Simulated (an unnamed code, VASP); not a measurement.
TaN in VASP and in the unnamed code

```
Ta N
1.0
     0.00000    2.17900    2.17900
     2.17900    0.00000    2.17900
     2.17900    2.17900    0.00000
Ta N
1 1
Cartesian
  2.1790 2.1790 2.2665
  0.0000 0.0000 0.0000
```

Change from the starting cell: all Ta atoms moved +0.087 Å, as atom 1 along Cartesian [0 0 1].

Alike in both runs: task single point; functional r2SCAN; k mesh 18 × 18 × 18; occupations gaussian, width 0.15 eV; no spin polarisation.

|  | VASP | unnamed code |
| --- | --- | --- |
| version | VASP 6.6.1 | unnamed code |
| potentials or method | VASP PAW PBE potentials, release 64 (Ta_sv_GW, N) | scalar-relativistic, plane waves, PAW |
| plane-wave cutoff (eV) | 770 | 500 |
| valence electrons in the cell | 18 | 18 |

```tsv
	VASP	unnamed code	unnamed code less VASP
gap on the k mesh at the Fermi level (eV)	none	none	-
pressure (GPa)	11.3	11.2	-0.10
traceless stress, the component that is largest in VASP (GPa)	2.76	2.71	-0.059
rms of the force components (eV/Å)	0.476	0.470	-0.0061
```

VASP's potentials were made for PBE, not for r2SCAN. Atom by atom the forces differ by 0.006 eV/Å (rms over components). A gap of «none» marks a metal or a gap that the smearing closes. The functional is the same, so the differences come from potentials, cutoffs and numerics.

Spin-orbit coupling is off throughout.

Time and hardware:

- unnamed code: 27 s of wall time on 1 thread of an Intel Xeon at 2.7 GHz, started by `dft run input.yaml --threads 1 --pin off --max-ram 2560MiB --backend cpu --events-out ev --progress --plain --runs-dir out`.

Each time is that of a single run on a shared host, so it is rough. A time includes anything else that the run computed. The unnamed code was a development build. These times show the scale of the cost.
